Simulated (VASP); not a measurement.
Input of a VASP 6.6.1 run:

INCAR

```
SYSTEM = MgS
  ALGO = Normal
  EDIFF = 1E-6
  ENCUT = 600
  GGA = PE
  GGA_COMPAT = .False.
  ISIF = 2
  ISMEAR = 0
  LASPH = .True.
  LCHARG = .True.
  LELF = .True.
  LREAL = .False.
  LVHAR = .True.
  LWAVE = .False.
  NBANDS = 11
  NELM = 120
  PREC = Accurate
  SIGMA = 0.02
```

The input KPOINTS:

```
k-points
0
Gamma
  8 8 8
  0 0 0
```

POSCAR

```
MgS
1.0
    0.0000000000      2.6148775157      2.6148775157
    2.6148775157      0.0000000000      2.6148775157
    2.6148775157      2.6148775157      0.0000000000
Mg S
1 1
Direct
    0.0000000000      0.0000000000      0.0000000000
    0.5000000000      0.5000000000      0.5000000000
```

Potentials or basis: VASP PAW PBE potentials, release 64 (Mg, S).

The run is started by

```bash
$ cat potpaw_PBE.64/Mg/POTCAR potpaw_PBE.64/S/POTCAR > POTCAR
$ mpirun -np 1 vasp_std > vasp.out
```

Q: What does it give for the band gap on the k mesh?

A: 2.74 eV (least direct gap 3.59 eV).

Q: What does it give for the pressure?

A: -0.3 GPa.

A k mesh can miss the band edges.

Timing: the PBE single point behind this (2 atoms in its input) took 11 s of wall time on one MPI rank of Intel Xeon 8481C. The host was shared with other jobs, which can slow a run.
